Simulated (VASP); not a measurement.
# CmCuSi (P-6m2) in VASP: further runs, part 2 of 2

VASP 6.6.1. Earlier steps stand in the parts before.

**3. Single point, PBEsol, collinear spin**

This run uses another cell than the first one, of 18.62 Å³/atom.

Input file INCAR:

```
SYSTEM = CmCuSi
PREC = Accurate
ENCUT = 520
EDIFF = 1E-6
ISMEAR = 0
SIGMA = 0.05
LREAL = .FALSE.
LASPH = .TRUE.
NELM = 150
ALGO = Normal
ISIF = 2
LWAVE = .FALSE.
LCHARG = .TRUE.
ISPIN = 2
MAGMOM = 7.41 0 0
LORBIT = 11
LMAXMIX = 6
GGA = PS
LELF = .TRUE.
LVHAR = .TRUE.
NBANDS = 28
```

Input file KPOINTS:

```
regular mesh
0
G
  10 10 8
  0 0 0
```

Input file POSCAR:

```
CmCuSi
1.0
    4.0404420755      0.0000000000      0.0000000000
   -2.0202210378      3.4991254799      0.0000000000
    0.0000000000      0.0000000000      3.9508202907
Cm Cu Si
1 1 1
Direct
    0.0000000000      0.0000000000      0.0000000000
    0.6666666667      0.3333333333      0.5000000000
    0.3333333333      0.6666666667      0.5000000000
```

Potentials or basis: VASP PAW PBE potentials, release 64 (Cm, Cu, Si).

Started as:

```sh
cat potpaw_PBE.64/Cm/POTCAR potpaw_PBE.64/Cu/POTCAR potpaw_PBE.64/Si/POTCAR > POTCAR
mpirun -np 1 vasp_std > vasp.out
```

OUTCAR:

```text
SYSTEM = CmCuSi
   PREC = Accurate
   ENCUT = 520
   EDIFF = 1E-6
   ISMEAR = 0
   LREAL = .FALSE.
   LASPH = .TRUE.
   NELM = 150
   ISIF = 2
   ISPIN = 2
   LORBIT = 11
   GGA = PS

 ion  position               nearest neighbor table
   1  0.000  0.000  0.000-   2 3.06   3 3.06   2 3.06   3 3.06   2 3.06   2 3.06   3 3.06   3 3.06
                             2 3.06   2 3.06   3 3.06   3 3.06
   2  0.667  0.333  0.500-   3 2.33   3 2.33   3 2.33   1 3.06   1 3.06   1 3.06   1 3.06   1 3.06
                             1 3.06
   3  0.333  0.667  0.500-   2 2.33   2 2.33   2 2.33   1 3.06   1 3.06   1 3.06   1 3.06   1 3.06
                             1 3.06

  LATTYP: Found a hexagonal cell.
 ALAT       =     4.0404420755
 C/A-ratio  =     0.9778188171

  Lattice vectors:

 A1 = (   4.0404420755,   0.0000000000,   0.0000000000)
 A2 = (  -2.0202210378,   3.4991254799,   0.0000000000)
 A3 = (   0.0000000000,   0.0000000000,   3.9508202907)

Analysis of symmetry for initial positions (statically):
=====================================================================
 Subroutine PRICEL returns:
 Original cell was already a primitive cell.

 Routine SETGRP: Setting up the symmetry group for a
 hexagonal supercell.

 Subroutine GETGRP returns: Found 12 space group operations
 (whereof 12 operations were pure point group operations)
 out of a pool of 24 trial point group operations.

The static configuration has the point symmetry D_3h.

Analysis of symmetry for dynamics (positions and initial velocities):
=====================================================================
 Subroutine PRICEL returns:
 Original cell was already a primitive cell.

 Routine SETGRP: Setting up the symmetry group for a
 hexagonal supercell.

 Subroutine GETGRP returns: Found 12 space group operations
 (whereof 12 operations were pure point group operations)
[... 157 lines left out ...]

 Free energy of the ion-electron system (eV)
  ---------------------------------------------------
  ext. energy  EPLUGINS =         0.00000000
  ---------------------------------------------------
  free energy    TOTEN  =       -29.74487648 eV

  energy without entropy =      -29.74276351  energy(sigma->0) =      -29.74382000

 E-fermi :   8.8371     XC(G=0): -11.5705

 val. band max:        8.8238929346   @ k =   0.2000   0.2000   0.3750
 cond. band min:       8.8437504287   @ k =   0.3000  -0.0000   0.5000
 fundamental gap:      0.0198574941
 Fermi energy:         8.8370859848

 spin component 1

 k-point     1 :       0.0000    0.0000    0.0000
  band No.  band energies     occupation
      1     -42.6878      1.00000
      2     -12.4348      1.00000
      3     -12.4108      1.00000
      4     -12.4108      1.00000
      5      -0.9575      1.00000
      6       4.6764      1.00000
[... 733 lines left out ...]
     27      16.5962      0.00000
     28      18.4089      0.00000

 [... further k-points ...]

 spin component 2

 k-point     1 :       0.0000    0.0000    0.0000
  band No.  band energies     occupation
      1     -39.0484      1.00000
      2      -9.7876      1.00000
      3      -9.7189      1.00000
      4      -9.7189      1.00000
      5      -0.7690      1.00000
      6       4.7782      1.00000
[... 733 lines left out ...]
     27      17.4574      0.00000
     28      19.1147      0.00000

 [... further k-points ...]
[... 5 lines left out ...]
  --------------------------------------------------------------------------------------
  -------------------------------------------------------------------------------------
  Total       -0.0632846     -0.0632846     -0.2250432      0.0000000      0.0000000      0.0000000
  in kB       -1.8152363     -1.8152363     -6.4550680      0.0000000      0.0000000      0.0000000
  external PRESSURE =      -3.3618469 kB  Pullay stress =       0.0000000 kB

 VOLUME and BASIS-vectors are now :
 -----------------------------------------------------------------------------
  energy-cutoff  :      520.00
  volume of cell :       55.86
      direct lattice vectors                 reciprocal lattice vectors
     4.040442075  0.000000000  0.000000000     0.247497670  0.142892846  0.000000000
    -2.020221038  3.499125480  0.000000000     0.000000000  0.285785693  0.000000000
     0.000000000  0.000000000  3.950820291     0.000000000  0.000000000  0.253111994

 POSITION                                       TOTAL-FORCE (eV/Angst)
 -----------------------------------------------------------------------------------
      0.00000      0.00000      0.00000        -0.000000      0.000000      0.000000
      2.02022      1.16638      1.97541         0.000000     -0.000000      0.000000
     -0.00000      2.33275      1.97541        -0.000000      0.000000      0.000000
 -----------------------------------------------------------------------------------
    total drift:                               -0.000002      0.000001      0.000000

  FREE ENERGIE OF THE ION-ELECTRON SYSTEM (eV)
  ---------------------------------------------------
  free  energy   TOTEN  =       -29.7448764828 eV

  energy  without entropy=      -29.7427635106  energy(sigma->0) =      -29.74382000

 total charge

# of ion       s       p       d       f       tot
--------------------------------------------------
    1        2.168   6.238   0.793   6.961  16.160
    2        0.532   0.490   9.111   0.000  10.133
    3        0.759   0.930   0.000   0.000   1.689
--------------------------------------------------
tot          3.460   7.657   9.903   6.961  27.982

 magnetization (x)

# of ion       s       p       d       f       tot
--------------------------------------------------
    1        0.024  -0.072   0.211   6.613   6.775
    2       -0.011   0.033   0.016   0.000   0.038
    3       -0.014  -0.043   0.000   0.000  -0.057
--------------------------------------------------
tot         -0.001  -0.083   0.227   6.613   6.756
```

stdout:

```text
POSCAR found type information on POSCAR CmCuSi
 POSCAR found :  3 types and       3 ions
 scaLAPACK will be used
 -----------------------------------------------------------------------------
|                                                                             |
|                                                                             |
|     You enforced a specific xc type in the INCAR file but a different       |
|     I HOPE YOU KNOW WHAT YOU ARE DOING!                                     |
|                                                                             |
 -----------------------------------------------------------------------------

 LDA part: xc-table for (Slater+PW92), standard interpolation
 POSCAR, INCAR and KPOINTS ok, starting setup
 FFT: planning ... GRIDC
 FFT: planning ... GRID_SOFT
 FFT: planning ... GRID
 WAVECAR not read
 entering main loop
```

It took 8.1 min on 1 thread of Intel Xeon 6975P-C (Granite Rapids), shared host; peak memory 0.36 GiB.

What came out:

* Free energy: -29.7449 eV
* Pressure: -0.3 GPa
* Net moment: 7.21 μB per cell
* Site moments: Cm +6.78; Cu +0.04; Si -0.06 μB
* Valence electrons inside the program's atomic spheres: Cm 16.16; Cu 10.13; Si 1.69

Stress tensor (GPa, compression positive):
```
-0.18  0.00  0.00
 0.00 -0.18  0.00
 0.00  0.00 -0.65
```

Levels at points of the mesh, in eV from the Fermi level:
Spin up:
```
           k point  band 17  band 18  band 19  band 20  band 21  band 22  band 23  band 24
(0.00, 0.00, 0.00)    -2.08    -0.41    -0.41    -0.11     1.03     3.15     3.86     3.86
(0.50, 0.00, 0.00)    -2.15    -2.08    -0.45    -0.34     0.23     3.45     4.49     4.56
(0.00, 0.00, 0.50)    -2.12    -2.11     1.36     1.36     1.89     1.89     2.43     2.43
(0.50, 0.00, 0.50)    -2.08    -2.00    -1.84    -1.61    -0.25     4.27     4.65     4.91
```
Spin down:
```
           k point  band 9  band 10  band 11  band 12  band 13  band 14  band 15  band 16  band 17  band 18
(0.00, 0.00, 0.00)   -3.31    -3.31     0.03     0.08     0.08     0.30     1.16     1.32     1.32     1.47
(0.50, 0.00, 0.00)   -3.39    -3.38    -3.29    -0.62    -0.12     0.28     1.18     1.34     1.38     1.59
(0.00, 0.00, 0.50)   -3.39    -3.39    -2.93     0.44     0.44     0.97     1.32     1.67     1.67     1.75
(0.50, 0.00, 0.50)   -3.27    -3.14    -2.79    -1.70    -1.25     0.35     1.29     1.40     1.52     1.57
```

Caveat: the magnetic or orbital state may not be the lowest; the PAW data sets were made with another functional, which shifts forces and pressure a little; spin-orbit coupling is left out, which moves the levels of the heavy elements.
